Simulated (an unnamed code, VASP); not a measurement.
## One calculation of SrO, two programs

Contents of POSCAR:

```
SrO
1.0
    0.0285068023      2.5826002049      2.5826002049
    2.5826002049      0.0285068023      2.5826002049
    2.5826002049      2.5826002049      0.0285068023
Sr O
1 1
Direct
    0.0000000000      0.0000000000      0.0000000000
    0.5000000000      0.5000000000      0.5000000000
```

File INCAR.step1:

```
SYSTEM = SrO
PREC     = Accurate       ! precision mode
ENCUT    = 520            ! plane-wave cutoff, eV
EDIFF    = 1E-5           ! SCF threshold, eV
ISMEAR   = 0              ! smearing method
SIGMA    = 0.01           ! smearing width, eV
LREAL    = .FALSE.        ! projectors in reciprocal space
LASPH    = .TRUE.         ! aspherical terms in the spheres
NELM     = 80             ! most SCF steps
ALGO     = Normal         ! electronic algorithm
ISIF     = 2              ! what is computed and relaxed
LWAVE    = .TRUE.         ! write WAVECAR
LCHARG   = .FALSE.        ! write CHGCAR
GGA      = PE             ! functional
NBANDS   = 15             ! bands
```

The input INCAR.step2:

```
SYSTEM = SrO
PREC     = Accurate       ! precision mode
ENCUT    = 520            ! plane-wave cutoff, eV
EDIFF    = 1E-6           ! SCF threshold, eV
ISMEAR   = 0              ! smearing method
SIGMA    = 0.01           ! smearing width, eV
LREAL    = .FALSE.        ! projectors in reciprocal space
LASPH    = .TRUE.         ! aspherical terms in the spheres
NELM     = 80             ! most SCF steps
ALGO     = Normal         ! electronic algorithm
ISIF     = 2              ! what is computed and relaxed
LWAVE    = .FALSE.        ! write WAVECAR
LCHARG   = .FALSE.        ! write CHGCAR
GGA      = PE             ! functional
LHFCALC  = .TRUE.         ! exact exchange
HFSCREEN = 0.2079         ! screening, 1/A
PRECFOCK = Normal       
ISTART   = 1            
NBANDS   = 15             ! bands
```

The input KPOINTS:

```
regular mesh
0
G
  6 6 6
  0 0 0
```

Input for the unnamed code:

```yaml
crystal:
  lattice:
    - [0.0285068023, 2.5826002049, 2.5826002049]
    - [2.5826002049, 0.0285068023, 2.5826002049]
    - [2.5826002049, 2.5826002049, 0.0285068023]
  atoms:
    - { symbol: Sr, position: [0.0, 0.0, 0.0] }
    - { symbol: O, position: [0.5, 0.5, 0.5] }
kpoints:
  mp_grid: { grid: [6, 6, 6] }
  band_path:
    path:
      - [0.0, 0.0, 0.0]
      - [0.5, 0.0, 0.5]
      - [0.625, 0.25, 0.625]
      - [0.375, 0.375, 0.75]
      - [0.5, 0.5, 0.5]
      - [0.5, 0.25, 0.75]
      - [0.0, 0.5, 0.5]
    npoints: 1
hamiltonian:
  xc: hse06
scf:
  occupations: { method: fixed }
  n_extra_bands: 4
output:
  forces: true
  stress: true
  eigenvalues: true
```

Change from the starting cell: epitaxial_111 strain -1.0%.

Alike in both runs: task single point; functional HSE06; k mesh 6 × 6 × 6; no spin polarisation.

```csv
,VASP,unnamed code
version,VASP 6.6.1,unnamed code
potentials or method,"VASP PAW PBE potentials, release 64 (Sr_sv, O)","plane waves, PAW"
plane-wave cutoff (eV),520,420
occupations,"gaussian, width 0.01 eV",fixed
valence electrons in the cell,16,16
```

The unnamed code gave:

| Quantity | Value |
| --- | --- |
| gap on the k mesh at the Fermi level (eV) | 4.78 |
| pressure (GPa) | 0.9 |
| traceless stress, the component that is largest in VASP (GPa) | -0.65 |

Task: Which values does VASP return?

Result: gap on the k mesh at the Fermi level (eV): 4.73; pressure (GPa): 1.5; traceless stress, the component that is largest in VASP (GPa): -0.66.

The unnamed code's warnings: stress exchange threshold loose, stress scf threshold loose.

Time and hardware:

|  | unnamed code | VASP |
| --- | --- | --- |
| wall time | 14 s | not given |
| run on | 2 threads | 1 core |
| processor | AMD EPYC 7R13 (Zen 3) | virtual AMD Turin |
| GPUs | 1 NVIDIA H100 GPU | none |
| launch command | not recorded | `mpirun -np 1 vasp_std > vasp.out` |

Each run was timed once on a host shared with other jobs, which can slow it. A run may also have computed things that aren't shown. The unnamed code was a development build.
